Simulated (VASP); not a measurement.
Here is a VASP 6.6.1 calculation.

POSCAR

```
InP
1.0
    0.0000000000      2.9537876370      2.9537876370
    2.9537876370      0.0000000000      2.9537876370
    2.9537876370      2.9537876370      0.0000000000
In P
1 1
Direct
    0.0000000000      0.0000000000      0.0000000000
    0.2500000000      0.2500000000      0.2500000000
```

Contents of INCAR.step1:

```
PREC = Accurate
ENCUT = 550
ISMEAR = 0
SIGMA = 0.01
LREAL = F
LASPH = T
NELM = 120
NBANDS = 16
GGA = PE
ALGO = Normal
EDIFF = 1E-5
LWAVE = T
LCHARG = F
GGA_COMPAT = F
```

INCAR.step2

```
PREC = Accurate
ENCUT = 550
EDIFF = 1E-6
ISMEAR = 0
SIGMA = 0.01
LREAL = F
LASPH = T
NELM = 120
ALGO = Normal
ISIF = 2
LWAVE = F
LCHARG = F
METAGGA = R2SCAN
LMIXTAU = T
NBANDS = 16
ISTART = 1
GGA_COMPAT = F
```

Contents of KPOINTS:

```
regular mesh
0
Gamma
  4 4 4
```

Potentials or basis: VASP PAW PBE potentials, release 64 (In_d, P).

Launch:

```console
$ cat potpaw_PBE.64/In_d/POTCAR potpaw_PBE.64/P/POTCAR > POTCAR
$ cp INCAR.step1 INCAR
$ mpirun -np 1 vasp_std > vasp.out
$ cp INCAR.step2 INCAR
$ mpirun -np 1 vasp_std > vasp.out
```

**Question.** What does it give for the band gap on the k mesh?

**Answer.** 1.02 eV, direct.

**Question.** Predict the pressure.

**Answer.** 0.1 GPa.

Caveat: the k points lie up to 0.46 Å⁻¹ apart; the PAW data sets were made with another functional, which shifts forces and pressure a little; spin-orbit coupling is left out, which moves the levels of the heavy elements. r2SCAN opens gaps a little over a GGA but as a rule still falls short of measured ones.

Time and hardware: the r2SCAN single point behind this (2 atoms in its input) took 54 s of wall time on one MPI rank of Intel Xeon 8259CL. The host was shared with other jobs, which can slow a run.
